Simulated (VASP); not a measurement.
## AlIn2Sb2As: single point with PBE

AlIn2Sb2As:

```
CELL_PARAMETERS angstrom
5.68863 0.00000 0.00000
0.00000 5.68863 0.00000
0.00000 0.00000 5.55469
ATOMIC_POSITIONS crystal
Al 0.50000 0.50000 0.00000
In 0.00000 0.50000 0.00000
In 0.50000 0.00000 0.00000
Sb 0.00000 0.00000 0.25881
Sb 0.00000 0.00000 0.74119
As 0.50000 0.50000 0.50000
```

| Quantity | Value |
| --- | --- |
| Program | VASP 6.6.1 |
| Task | single point |
| Functional | PBE |
| Potentials or basis | VASP PAW PBE potentials, release 64 (Al, In_d, Sb, As) |
| Cutoff | 400 eV |
| k mesh | 8 × 8 × 8 |
| Occupations | gaussian, width 0.1 eV |
| Spin | no spin polarisation |
| Dipole correction | no |
| k mesh for the DOS | 12 × 12 × 12 |
| Occupations for the DOS | tetrahedron |
| Further INCAR settings | ALGO = Normal; EDIFF = 1e-06 |

```
Valence electrons inside the program's atomic spheres : Al 0.75; In 11.34; Sb 2.43; As 2.57
```

Levels at points of the mesh, in eV from the Fermi level:
```
           k point  band 20  band 21  band 22  band 23  band 24  band 25
(0.00, 0.00, 0.00)    -0.89    -0.89     0.60     0.73     0.73     0.88
(0.50, 0.00, 0.00)    -2.14    -0.04     0.06     0.45     0.92     1.01
(0.50, 0.50, 0.00)    -0.78    -0.45    -0.45     0.21     0.21     2.76
(0.00, 0.00, 0.50)    -1.18    -0.07     0.07     0.07     0.37     0.37
(0.50, 0.00, 0.50)    -1.32    -1.15    -0.72     0.61     1.23     1.42
(0.50, 0.50, 0.50)     0.65     0.76     0.87     1.27     1.60     1.60
```

It took 14 min on 1 thread of Oxide Virtual Turin-like Processor, on a shared host, peak memory 0.69 GiB.

Caveat: spin-orbit coupling is left out, which moves the levels of the heavy elements.
